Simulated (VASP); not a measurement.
Here is a VASP 6.6.1 calculation.

Contents of INCAR:

```
PREC = Accurate
ENCUT = 500
EDIFF = 1E-6
ISMEAR = -1
SIGMA = 0.13605693000000002
LREAL = False
LASPH = True
NELM = 200
ALGO = Normal
ISIF = 2
LWAVE = False
LCHARG = True
GGA = PE
LELF = True
LVHAR = True
NBANDS = 15
GGA_COMPAT = False
LMAXMIX = 6
```

The input KPOINTS:

```
regular mesh
0
Gamma
  12 12 12
```

File POSCAR:

```
Cm
1.0
    0.0000000000      2.4654719886      2.4654719886
    2.4654719886      0.0000000000      2.4654719886
    2.4654719886      2.4654719886      0.0000000000
Cm
1
Direct
    0.0000000000      0.0000000000      0.0000000000
```

Potentials or basis: VASP PAW PBE potentials, release 64 (Cm).

Launch:

```console
$ cat potpaw_PBE.64/Cm/POTCAR > POTCAR
$ mpirun -np 1 vasp_std > vasp.out
```

(1) What does it give for the band gap on the k mesh?

(2) Predict the pressure.

Results:

(1) zero (bands 9 and 10 overlap by 0.16 eV).

(2) -13.4 GPa.

Caveat: the cell stands under tension; spin-orbit coupling is left out, which moves the levels of the heavy elements.

The PBE single point behind this took 48 s of wall time on one MPI rank of AMD EPYC 7R43 (Zen 3). The host was shared with other jobs.
